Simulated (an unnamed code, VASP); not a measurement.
## C: VASP beside the unnamed code

INCAR

```
PREC = Accurate
ENCUT = 520
EDIFF = 1E-6
ISMEAR = 0
SIGMA = 0.05
LREAL = F
LASPH = T
NELM = 100
ALGO = Normal
ISIF = 2
LWAVE = F
LCHARG = F
GGA = CA
NBANDS = 26
```

The input KPOINTS:

```
Automatic mesh
0
Gamma
  12 12 4
```

File POSCAR:

```
C
1.0
    2.5186290723      0.0000000000      0.0000000000
   -1.2593145361      2.1811967593      0.0000000000
    0.0000000000      0.0000000000      8.0228736867
C
8
Direct
    0.0000000000      0.0000000000      0.0856321665
    0.0000000000      0.0000000000      0.5856321665
    0.0000000000      0.0000000000      0.4143678335
    0.0000000000      0.0000000000      0.9143678335
    0.3333333333      0.6666666667      0.1612235000
    0.6666666667      0.3333333333      0.6612235000
    0.3333333333      0.6666666667      0.3387765000
    0.6666666667      0.3333333333      0.8387765000
```

Input for the unnamed code:

```yaml
crystal:
  lattice:
    - [2.5186290723, 0.0, 0.0]
    - [-1.2593145361, 2.1811967593, 0.0]
    - [0.0, 0.0, 8.0228736867]
  atoms:
    - { symbol: C, position: [0.0, 0.0, 0.0856321665] }
    - { symbol: C, position: [0.0, 0.0, 0.5856321665] }
    - { symbol: C, position: [0.0, 0.0, 0.4143678335] }
    - { symbol: C, position: [0.0, 0.0, 0.9143678335] }
    - { symbol: C, position: [0.3333333333, 0.6666666667, 0.1612235] }
    - { symbol: C, position: [0.6666666667, 0.3333333333, 0.6612235] }
    - { symbol: C, position: [0.3333333333, 0.6666666667, 0.3387765] }
    - { symbol: C, position: [0.6666666667, 0.3333333333, 0.8387765] }
basis:
  ecutwfc: 520.0
kpoints:
  mp_grid: { grid: [12, 12, 4] }
hamiltonian:
  xc: lda
  pseudopotentials: { kind: paw, paw: { folder: soft_1 } }
scf:
  occupations: { method: gaussian, width: 0.05 }
output:
  forces: true
  stress: true
  eigenvalues: true
```

Change from the starting cell: mode 21 frozen in at -0.060 Å, strain +e along z and -e/2 along x and y -0.0233.

Alike in both runs: task single point; functional LDA; k mesh 12 × 12 × 4; occupations gaussian, width 0.05 eV; no spin polarisation.

|  | VASP | unnamed code |
| --- | --- | --- |
| version | VASP 6.6.1 | unnamed code |
| potentials or method | VASP PAW LDA potentials, release 64 (C), cutoff 520 eV | scalar-relativistic, plane waves, PAW |
| valence electrons in the cell | 32 | 32 |

The unnamed code gave:

| Property | Result |
| --- | --- |
| gap on the k mesh at the Fermi level (eV) | 3.06 |
| least direct gap on the mesh (eV) | 3.06 |
| pressure (GPa) | 9.1 |
| traceless stress, the component that is largest in VASP (GPa) | 48.82 |
| rms of the force components (eV/Å) | 3.205 |

**Question.** Which values does VASP return?

**Answer.** gap on the k mesh at the Fermi level (eV): 3.06; least direct gap on the mesh (eV): 3.06; pressure (GPa): 10.7; traceless stress, the component that is largest in VASP (GPa): 49.34; rms of the force components (eV/Å): 3.219.

LDA's correlation is that of Perdew and Zunger in VASP and of Perdew and Wang (1992) in the unnamed code. Atom by atom the forces differ by 0.014 eV/Å (rms over components).

Run times:

|  | VASP | unnamed code |
| --- | --- | --- |
| wall time | not given | 4.5 s |
| run on | 1 core | 2 threads |
| processor | Intel Xeon Platinum 8259CL (Skylake/Cascade Lake) | Arm Neoverse N1 |
| launch command | `mpirun -np 1 vasp_std > vasp.out` | `dft run input.yaml --threads 2 --pin off --max-ram 4096MiB --backend cpu --events-out ev --progress --plain --runs-dir out` |

Each run was timed once on a host shared with other jobs, which can slow it. A time includes anything else that the run computed. The unnamed code was a development build. These times show the scale of the cost.
